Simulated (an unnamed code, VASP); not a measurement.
## Au in VASP and in the unnamed code

```xyz
5
Lattice="2.8626 0.0000 0.0000 0.0000 2.8626 0.0000 0.0000 0.0000 24.0967" Properties=species:S:1:pos:R:3 pbc="T T T"
Au    0.0000    0.0000    8.0394
Au    1.4313    1.4313   10.0285
Au    0.0000    0.0000   12.0484
Au    1.4313    1.4313   14.0682
Au    0.0000    0.0000   16.0573
```

Alike in both runs: functional LDA; k mesh 11 × 11 × 1; occupations fermi-dirac, width 0.05 eV; no spin polarisation.

The unnamed code relaxed the structure, and its values are those at the end. VASP's run is a single point on that final structure, the one shown.

|  | VASP | unnamed code |
| --- | --- | --- |
| version | VASP 6.6.1 | unnamed code |
| potentials or method | VASP PAW LDA potentials, release 64 (Au), cutoff 520 eV | all-electron LAPW, scalar-relativistic |

VASP gave:

* rms of the force components (eV/Å): 0.011

What did the unnamed code give for the same quantities?

rms of the force components (eV/Å): 0.001.

LDA's correlation is that of Perdew and Zunger in VASP and of Perdew and Wang (1992) in the unnamed code. The unnamed code ran all-electron here, and VASP with PAW potentials.

Spin-orbit coupling is off throughout.

Run times:

- unnamed code: 116 s of wall time on 2 threads of an Intel Xeon 6975P-C (Granite Rapids), started by `dft run input.yaml --threads 2 --pin off --max-ram 4096MiB --backend cpu --events-out ev --progress --plain --runs-dir out`.

Each time is that of a single run on a shared host, so it is rough. The unnamed code's time covers its whole relaxation, of 2 steps. The unnamed code was a development build.
